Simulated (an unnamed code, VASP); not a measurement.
**SrHf2Al6O5 in VASP and in the unnamed code**

```
Hf O Sr Al
1.0
     4.10635    0.00000    0.00000
     0.00000    4.10635    0.00000
     0.00000    0.00000   22.06585
Hf O Sr Al
2 5 1 6
Direct
  0.50000 0.50000 0.27669
  0.50000 0.50000 0.45751
  0.00000 0.50000 0.27648
  0.50000 0.00000 0.27648
  0.50000 0.50000 0.36451
  0.00000 0.50000 0.45543
  0.50000 0.00000 0.45543
  0.00000 0.00000 0.35831
  0.50000 0.00000 0.54952
  0.00000 0.50000 0.54952
  0.00000 0.00000 0.63866
  0.50000 0.50000 0.64139
  0.50000 0.00000 0.72838
  0.00000 0.50000 0.72838
```

Alike in both runs: functional PBEsol; k mesh 8 × 8 × 1; occupations methfessel-paxton of order 1, width 0.1 eV; no spin polarisation.

The unnamed code relaxed the structure, and its values are those at the end. VASP's run is a single point on that final structure, the one shown.

|  | VASP | unnamed code |
| --- | --- | --- |
| version | VASP 6.6.1 | unnamed code |
| potentials or method | VASP PAW PBE potentials, release 64 (Hf_pv, O, Sr_sv, Al) | scalar-relativistic, plane waves, PAW |
| plane-wave cutoff (eV) | 520 | 420 |
| valence electrons in the cell | 78 | 110 |

The unnamed code gave:

* gap on the k mesh at the Fermi level (eV): none
* rms of the force components (eV/Å): 0.003

Problem. Which values does VASP return?

Solution. gap on the k mesh at the Fermi level (eV): none; rms of the force components (eV/Å): 0.033.

VASP's potentials were made for PBE, not for PBEsol, and the unnamed code warns of the same on its side. A gap of «none» marks a metal or a gap that the smearing closes. VASP's potentials hold 78 valence electrons a cell and the unnamed code's 110, so a difference there can come from the potentials and not from the codes. The unnamed code's warnings: vacuum below fermi, vacuum density over bound.

Neither program's run includes spin-orbit coupling.

Cost of the runs:

- unnamed code: 69 s of wall time on 1 NVIDIA H100 GPU, with 2 threads of an AMD EPYC 7R13 (Zen 3).

Each time is that of a single run on a host shared with other jobs, which can slow it. The unnamed code's time covers its whole relaxation, of 6 steps. The unnamed code was a development build. These times show the scale of the cost.
